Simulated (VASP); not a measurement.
Input of a VASP 6.6.1 run:

The input INCAR:

```
PREC = Accurate
ENCUT = 500
EDIFF = 1E-6
ISMEAR = 0
SIGMA = 0.02
LREAL = F
LASPH = T
NELM = 120
ALGO = Normal
ISIF = 2
LWAVE = F
LCHARG = F
GGA = PE
NBANDS = 16
GGA_COMPAT = F
```

KPOINTS

```
regular mesh
0
Gamma
  8 8 8
```

Contents of POSCAR:

```
AgBr
1.0
    0.0000000000      2.9207063928      2.9207063928
    2.9207063928      0.0000000000      2.9207063928
    2.9207063928      2.9207063928      0.0000000000
Ag Br
1 1
Direct
    0.0000000000      0.0000000000      0.0000000000
    0.5000000000      0.5000000000      0.5000000000
```

Potentials or basis: VASP PAW PBE potentials, release 64 (Ag, Br).

Run with:

```bash
$ cat potpaw_PBE.64/Ag/POTCAR potpaw_PBE.64/Br/POTCAR > POTCAR
$ mpirun -np 1 vasp_std > vasp.out
```

Task: What does it give for the band gap on the k mesh?

Result: 0.69 eV (least direct gap 2.44 eV).

Task: What does it give for the pressure?

Result: 0.0 GPa.

Caveat: semilocal functionals underestimate gaps, and a narrow one can read as zero. A k mesh can miss the band edges.

Timing: the PBE single point behind this (2 atoms in its input) needed 45 s (wall time) on one MPI rank of Intel Xeon 8259CL. The host was shared, so the time is rough.
